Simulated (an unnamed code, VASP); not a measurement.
# One calculation of YSi2, two programs

```
Y Si
1.0
     3.85000    0.00000    0.00000
    -1.92500    3.33420    0.00000
     0.00000    0.00000    4.14000
Y Si
1 2
Cartesian
  1.9074 3.3328 4.1398
  -0.0296 2.2827 2.1515
  1.9057 1.0904 2.0501
```

Alike in both runs: task single point; functional LDA; k mesh 6 × 6 × 5; occupations methfessel-paxton of order 1, width 0.1 eV; no spin polarisation.

```csv
,VASP,unnamed code
version,VASP 6.6.1,unnamed code
potentials or method,"VASP PAW LDA potentials, release 64 (Y_sv, Si), cutoff 520 eV","plane waves, PAW"
valence electrons in the cell,19,19
```

```tsv
	VASP	unnamed code	unnamed code less VASP
pressure (GPa)	5.6	5.6	-0.05
traceless stress, the component that is largest in VASP (GPa)	-9.55	-9.54	+0.003
rms of the force components (eV/Å)	0.638	0.638	-0.0009
```

LDA's correlation is that of Perdew and Zunger in VASP and of Perdew and Wang (1992) in the unnamed code. Atom by atom the forces differ by 0.001 eV/Å (rms over components). The unnamed code's warnings: stress scf threshold loose.
